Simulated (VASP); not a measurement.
Wanted: the native input for a VASP 6.6.1 run.

```
Task                   : relaxation of cell and atoms
Functional             : PBEsol
Potentials or basis    : VASP PAW PBE potentials, release 64 (Si, S, Se)
Cutoff                 : 600 eV
k mesh                 : 12 × 12 × 1
Occupations            : fermi-dirac, width 0.02 eV
Spin                   : no spin polarisation
Dipole correction      : yes
Further INCAR settings : ALGO = Normal; EDIFF = 1e-07; IBRION = 2; EDIFFG = -0.005; NSW = 80; ISIF = 3
```

The structure of SiSeS lies in POSCAR:

```
SiSeS
1.0
    3.3417090241      0.0000000000      0.0000000000
   -1.6708545120      2.8940049069      0.0000000000
    0.0000000000      0.0000000000     29.5719780424
Si S Se
1 1 1
Direct
    0.3333333333      0.6666666667      0.3065302521
    0.6666666667      0.3333333333      0.3548648369
    0.6666666667      0.3333333333      0.2516314242
```

These files were run (other wordings do the same):

INCAR

```
ALGO = Normal
DIPOL = 0.5 0.5 0.304
EDIFF = 1E-7
EDIFFG = -0.005
ENCUT = 600
GGA = PS
IBRION = 2
IDIPOL = 3
ISIF = 3
ISMEAR = -1
LASPH = T
LCHARG = F
LDIPOL = T
LREAL = F
LWAVE = F
NELM = 80
NSW = 80
PREC = Accurate
SIGMA = 0.02
```

KPOINTS

```
k-points
0
Gamma
  12 12 1
```

Potentials or basis: VASP PAW PBE potentials, release 64 (Si, S, Se).

Run with:

```sh
$ cat potpaw_PBE.64/Si/POTCAR potpaw_PBE.64/S/POTCAR potpaw_PBE.64/Se/POTCAR > POTCAR
$ mpirun -np 1 vasp_std > vasp.out
```

Results of the run:

- Relaxed cell: a = 3.300 Å, b = 3.300 Å, c = 29.482 Å, α = 90.00°, β = 90.00°, γ = 120.00°
- Space group after relaxing (to 0.1 Å): P3m1 (No. 156)
- Energy gained by relaxing: 4.8 meV/atom
- Ionic steps: 6
- Band gap on the k mesh: zero (bands 8 and 9 overlap by 0.74 eV)

Caveat: the relaxation moved the vacuum too, so the length across it says nothing of the material.

It took 5.5 min on 1 thread of Intel(R) Xeon(R) 6975P-C (Granite Rapids), on a shared host, peak memory 0.55 GiB.
